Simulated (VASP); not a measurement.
Wanted: the native input for a VASP 6.6.1 run.

* Task: single point
* Functional: PBE
* Potentials or basis: VASP PAW PBE potentials, release 64 (Cr_pv)
* Cutoff: 520 eV
* k mesh: 20 × 20 × 20
* Occupations: gaussian, width 0.1 eV
* Spin: no spin polarisation
* Dipole correction: no
* Further INCAR settings: ALGO = Normal; EDIFF = 1e-06; NBANDS = 12

The structure of Cr lies in POSCAR:

```
Cr
1.0
   -1.4239150034      1.4239150034      1.4239150034
    1.4239150034     -1.4239150034      1.4239150034
    1.4239150034      1.4239150034     -1.4239150034
Cr
1
Direct
    0.0000000000      0.0000000000      0.0000000000
```

The input as run:

INCAR

```
SYSTEM = Cr
ALGO     = Normal         ! electronic algorithm
EDIFF    = 1E-6           ! SCF threshold, eV
ENCUT    = 520            ! plane-wave cutoff, eV
GGA      = PE             ! functional
ISIF     = 2              ! what is computed and relaxed
ISMEAR   = 0              ! smearing method
LASPH    = .True.         ! aspherical terms in the spheres
LCHARG   = .True.         ! write CHGCAR
LELF     = .True.         ! ELF
LREAL    = .False.        ! projectors in reciprocal space
LVHAR    = .True.       
LWAVE    = .False.        ! write WAVECAR
NBANDS   = 12             ! bands
NELM     = 100            ! most SCF steps
PREC     = Accurate       ! precision mode
SIGMA    = 0.1            ! smearing width, eV
```

KPOINTS

```
k-points
0
Gamma
  20 20 20
  0 0 0
```

Potentials or basis: VASP PAW PBE potentials, release 64 (Cr_pv).

Run with:

```console
$ cat potpaw_PBE.64/Cr_pv/POTCAR > POTCAR
$ mpirun -np 1 vasp_std > vasp.out
```

Results of the run:

- Pressure: -1.1 GPa
- Band gap on the k mesh: zero (band 6 reaches 13.42 eV, above the bottom of band 7 at 10.06 eV)

Caveat: the run has no spin polarisation.

Run time: 9.4 s on 1 thread of Intel(R) Xeon(R) 6975P-C (Granite Rapids) (shared host), peak memory 0.14 GiB.
